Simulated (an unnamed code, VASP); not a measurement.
## Two plane-wave programs on AlNi3

The input INCAR:

```
SYSTEM = AlNi3
PREC = Accurate ; ENCUT = 520
EDIFF = 1E-6 ; ISMEAR = 0
SIGMA = 0.1 ; LREAL = .FALSE.
LASPH = .TRUE. ; NELM = 150
ALGO = Normal ; ISIF = 2
LWAVE = .FALSE. ; LCHARG = .FALSE.
ISPIN = 2 ; MAGMOM = 0 0.28 0.28 0.28
LORBIT = 11 ; LMAXMIX = 4
GGA = PS ; NBANDS = 28
```

File KPOINTS:

```
regular mesh
0
G
  14 14 14
  0 0 0
```

Contents of POSCAR:

```
AlNi3
1.0
    3.5894741552      0.0000000000      0.0000000000
    0.0000000000      3.5894741552      0.0000000000
    0.0000000000      0.0000000000      3.5894741552
Al Ni
1 3
Direct
    0.0000000000      0.0000000000      0.0000000000
    0.0000000000      0.5000000000      0.5000000000
    0.5000000000      0.0000000000      0.5000000000
    0.5000000000      0.5000000000      0.0000000000
```

Input for the unnamed code:

```yaml
crystal:
  lattice:
    - [3.5894741552, 0.0, 0.0]
    - [0.0, 3.5894741552, 0.0]
    - [0.0, 0.0, 3.5894741552]
  atoms:
    - { symbol: Al, position: [0.0, 0.0, 0.0] }
    - { symbol: Ni, position: [0.0, 0.5, 0.5], spin: 0.28 }
    - { symbol: Ni, position: [0.5, 0.0, 0.5], spin: 0.28 }
    - { symbol: Ni, position: [0.5, 0.5, 0.0], spin: 0.28 }
basis:
  ecutwfc: 420
kpoints:
  mp_grid: { grid: [14, 14, 14] }
hamiltonian:
  xc: pbesol
scf:
  occupations: { method: gaussian, width: 0.1 }
output:
  forces: true
  stress: true
  eigenvalues: true
  populations: true
magnetization:
  spin_polarized: true
```

Change from the starting cell: equal strain along all axes, cell held, atoms relaxed: +2.0 %.

Alike in both runs: task single point; functional PBEsol; k mesh 14 × 14 × 14; occupations gaussian, width 0.1 eV; collinear spin.

```csv
,VASP,unnamed code
version,VASP 6.6.1,unnamed code
potentials or method,"VASP PAW PBE potentials, release 64 (Al, Ni)","scalar-relativistic, plane waves, PAW"
plane-wave cutoff (eV),520,420
valence electrons in the cell,33,57
```

VASP gave:

- gap on the k mesh at the Fermi level (eV): none
- pressure (GPa): -10.3
- net moment per atom (μB): 0.17
- size of the moment on the site where the two differ most (μB): 0.25

Problem. Estimate the unnamed code's values.

Solution. gap on the k mesh at the Fermi level (eV): none; pressure (GPa): -10.6; net moment per atom (μB): 0.18; size of the moment on the site where the two differ most (μB): 0.27.

VASP's potentials were made for PBE, not for PBEsol. Site moments also hang on the region over which each program counts them. A gap of «none» marks a metal or a gap that the smearing closes. VASP's potentials hold 33 valence electrons a cell and the unnamed code's 57, so a difference there can come from the potentials and not from the codes.

Run times:

|  | unnamed code | VASP |
| --- | --- | --- |
| wall time | 22 s | not given |
| run on | 1 thread | 1 core |
| processor | Intel Xeon Platinum 8488C (Sapphire Rapids) | virtual AMD Turin |
| launch command | `dft run input.yaml --threads 1 --pin off --max-ram 2560MiB --backend cpu --events-out ev --progress --plain --runs-dir out` | `mpirun -np 1 vasp_std > vasp.out` |

Each run was timed once on a host shared with other jobs, which can slow it. A time includes anything else that the run computed. The unnamed code was a development build. These times show the scale of the cost.
